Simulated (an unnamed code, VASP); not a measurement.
**Two plane-wave programs on RbBr**

POSCAR

```
RbBr
1.0
    4.1242532581      0.0000000000      0.0000000000
    0.0000000000      4.1242532581      0.0000000000
    0.0000000000      0.0000000000      4.1242532581
Rb Br
1 1
Direct
    0.0000000000      0.0000000000      0.0000000000
    0.5000000000      0.5000000000      0.5000000000
```

File INCAR.step1:

```
PREC = Accurate
ENCUT = 520
EDIFF = 1E-5
ISMEAR = 0
SIGMA = 0.01
LREAL = F
LASPH = T
NELM = 80
ALGO = Normal
ISIF = 2
LWAVE = T
LCHARG = F
NBANDS = 15
GGA = PE
```

The input INCAR.step2:

```
PREC = Accurate
ENCUT = 520
EDIFF = 1E-7
ISMEAR = 0
SIGMA = 0.01
LREAL = F
LASPH = T
NELM = 80
ALGO = Normal
ISIF = 2
LWAVE = F
LCHARG = F
GGA = PE
LHFCALC = T
AEXX = 0.5
HFSCREEN = 0.1
PRECFOCK = Normal
NBANDS = 15
ISTART = 1
```

Contents of KPOINTS:

```
regular mesh
0
Gamma
  4 4 4
```

Input for the unnamed code:

```yaml
crystal:
  lattice:
    - [4.1242532581, 0.0, 0.0]
    - [0.0, 4.1242532581, 0.0]
    - [0.0, 0.0, 4.1242532581]
  atoms:
    - { symbol: Rb, position: [0.0, 0.0, 0.0] }
    - { symbol: Br, position: [0.5, 0.5, 0.5] }
kpoints:
  mp_grid: { grid: [4, 4, 4] }
hamiltonian:
  xc: { exchange: pbe, correlation: pbe, exx: { coeff: 0.5, omega: 0.1 } }
scf:
  occupations: { method: fixed }
  n_extra_bands: 4
output:
  forces: true
  stress: true
  eigenvalues: true
```

Alike in both runs: task single point; functional PBE-based screened hybrid with a share of 0.5 of exact exchange and HFSCREEN = 0.1; k mesh 4 × 4 × 4; no spin polarisation.

|  | VASP | unnamed code |
| --- | --- | --- |
| version | VASP 6.6.1 | unnamed code |
| potentials or method | VASP PAW PBE potentials, release 64 (Rb_sv, Br) | plane waves |
| plane-wave cutoff (eV) | 520 | 420 |
| occupations | gaussian, width 0.01 eV | fixed |
| valence electrons in the cell | 16 | 16 |

```csv
,VASP,unnamed code,unnamed code less VASP
gap on the k mesh at the Fermi level (eV),7.20,7.19,-0.010
pressure (GPa),0.0,0.1,+0.07
```

VASP's potentials were made for PBE, not for PBE-based screened hybrid. The unnamed code's warnings: stress exchange threshold loose, stress scf threshold loose.

Cost of the runs:

- unnamed code: 11 s of wall time on 4 threads of an Arm Neoverse N1, started by `dft run input.yaml --threads 4 --pin off --max-ram 4608MiB --backend cpu --events-out ev --progress --plain --runs-dir out`.

Each run was timed once on a shared host, so it is rough. A run may also have computed things that aren't shown. The unnamed code was a development build. These times show the scale of the cost.
